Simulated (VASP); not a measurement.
# TeRu (Imm2) in VASP: further runs, part 2 of 2

VASP 6.6.1. The steps go on from the part before.

**3. Single point, r2SCAN**

Contents of POSCAR:

```
TeRu
1.0
    0.0438816342      2.9254422799      2.9254422799
    2.9693239141      0.0000000000      2.9693239141
    2.9254422799      2.9254422799      0.0438816342
Ru Te
1 1
Direct
    0.0000000000      0.0000000000      0.0000000000
    0.2500000000      0.2500000000      0.2500000000
```

Contents of INCAR.step1:

```
SYSTEM = TeRu
  PREC = Accurate
  ENCUT = 520
  ISMEAR = 0
  SIGMA = 0.05
  LREAL = .False.
  LASPH = .True.
  NELM = 60
  NBANDS = 17
  GGA = PE
  ALGO = Normal
  EDIFF = 1E-4
  LWAVE = .True.
  LCHARG = .False.
```

Contents of INCAR.step2:

```
SYSTEM = TeRu
  PREC = Accurate
  ENCUT = 520
  EDIFF = 1E-6
  ISMEAR = 0
  SIGMA = 0.05
  LREAL = .False.
  LASPH = .True.
  NELM = 60
  ALGO = Normal
  ISIF = 2
  LWAVE = .False.
  LCHARG = .False.
  METAGGA = R2SCAN
  LMIXTAU = .True.
  NBANDS = 17
  ISTART = 1
```

Contents of KPOINTS:

```
Automatic mesh
0
Gamma
  10 10 10
  0 0 0
```

Potentials or basis: VASP PAW PBE potentials, release 64 (Ru_pv, Te).

Launch:

```console
$ cat potpaw_PBE.64/Ru_pv/POTCAR potpaw_PBE.64/Te/POTCAR > POTCAR
$ cp INCAR.step1 INCAR
$ mpirun -np 1 vasp_std > vasp.out
$ cp INCAR.step2 INCAR
$ mpirun -np 1 vasp_std > vasp.out
```

OUTCAR:

```text
SYSTEM = TeRu
   PREC = Accurate
   ENCUT = 520
   EDIFF = 1E-6
   ISMEAR = 0
   LREAL = .False.
   LASPH = .True.
   NELM = 60
   ISIF = 2
   METAGGA = R2SCAN
   ISTART = 1

 ion  position               nearest neighbor table
   1  0.000  0.000  0.000-   2 2.51   2 2.51   2 2.56   2 2.56
   2  0.250  0.250  0.250-   1 2.51   1 2.51   1 2.56   1 2.56

  LATTYP: Found a body centered orthorhombic cell.
 ALAT       =     4.0751421459
 B/A-ratio  =     1.0304568528
 C/A-ratio  =     1.4357498095

  Lattice vectors:

 A1 = (   0.0438816342,  -2.9254422799,   2.9254422799)
 A2 = (  -0.0438816342,  -2.9254422799,  -2.9254422799)
 A3 = (   2.9254422799,   2.9254422799,   0.0438816342)

Analysis of symmetry for initial positions (statically):
=====================================================================
 Subroutine PRICEL returns:
 Original cell was already a primitive cell.

 Routine SETGRP: Setting up the symmetry group for a
 body centered orthorhombic supercell.

 Subroutine GETGRP returns: Found  4 space group operations
 (whereof  4 operations were pure point group operations)
 out of a pool of  8 trial point group operations.

The static configuration has the point symmetry C_2v.

[... 159 lines left out ...]

 E-fermi :   7.1424     XC(G=0): -10.8129

 val. band max:        7.1327660243   @ k =  -0.4000   0.0000   0.4000
 cond. band min:       7.1426226364   @ k =  -0.3000   0.3000   0.1000
 fundamental gap:      0.0098566121
 Fermi energy:         7.1423605737

 k-point     1 :       0.0000    0.0000    0.0000
  band No.  band energies     occupation
      1     -36.4829      2.00000
      2     -36.4614      2.00000
      3     -36.4353      2.00000
      4      -6.2250      2.00000
      5       2.5695      2.00000
      6       2.5871      2.00000
[... 457 lines left out ...]
      4      -5.2866      2.00000
      5       2.0104      2.00000
      6       2.5970      2.00000
[... 9 lines left out ...]
     16      16.2008      0.00000
     17      17.2906      0.00000

 [... further k-points ...]

------------------------ aborting loop because EDIFF is reached ----------------------------------------

  FORCE on cell =-STRESS in cart. coord.  units (eV):
  Direction    XX          YY          ZZ          XY          YZ          ZX
  --------------------------------------------------------------------------------------
  -------------------------------------------------------------------------------------
  Total       -0.0063262      0.0050522     -0.0063262      0.0000000      0.0000000     -0.4906521
  in kB       -0.2024647      0.1616904     -0.2024647      0.0000000      0.0000000    -15.7028091
  external PRESSURE =      -0.0810797 kB  Pullay stress =       0.0000000 kB

 VOLUME and BASIS-vectors are now :
 -----------------------------------------------------------------------------
  energy-cutoff  :      520.00
  volume of cell :       50.06
      direct lattice vectors                 reciprocal lattice vectors
     0.043881634  2.925442280  2.925442280    -0.173517084  0.170914328  0.173517084
     2.969323914  0.000000000  2.969323914     0.168388500 -0.170914328  0.168388500
     2.925442280  2.925442280  0.043881634     0.173517084  0.170914328 -0.173517084

 POSITION                                       TOTAL-FORCE (eV/Angst)
 -----------------------------------------------------------------------------------
      0.00000      0.00000      0.00000         0.000000      0.426883      0.000000
      1.48466      1.46272      1.48466        -0.000000     -0.426883     -0.000000
 -----------------------------------------------------------------------------------
    total drift:                               -0.000001      0.000660     -0.000001

  FREE ENERGIE OF THE ION-ELECTRON SYSTEM (eV)
  ---------------------------------------------------
  free  energy   TOTEN  =       -50.2767552716 eV

  energy  without entropy=      -50.2745913333  energy(sigma->0) =      -50.27567330
```

Wall time 3.6 min (1 thread of Intel Xeon Platinum 8488C (Sapphire Rapids), shared host); peak memory 0.29 GiB.

What came out:

```
Free energy            : -50.2768 eV
Pressure               : 0.0 GPa
Largest force          : 0.427 eV/Å
Band gap on the k mesh : zero (bands 10 and 11 overlap by 3.95 eV)
```

Forces on the atoms (eV/Å):
```
Ru   0.000  0.427  0.000
Te   0.000 -0.427  0.000
```

Caveat: the PAW data sets were made with another functional, which shifts forces and pressure a little; spin-orbit coupling is left out, which moves the levels of the heavy elements.

The gap in the log of VASP goes by the Fermi energy; the results here count the filled bands.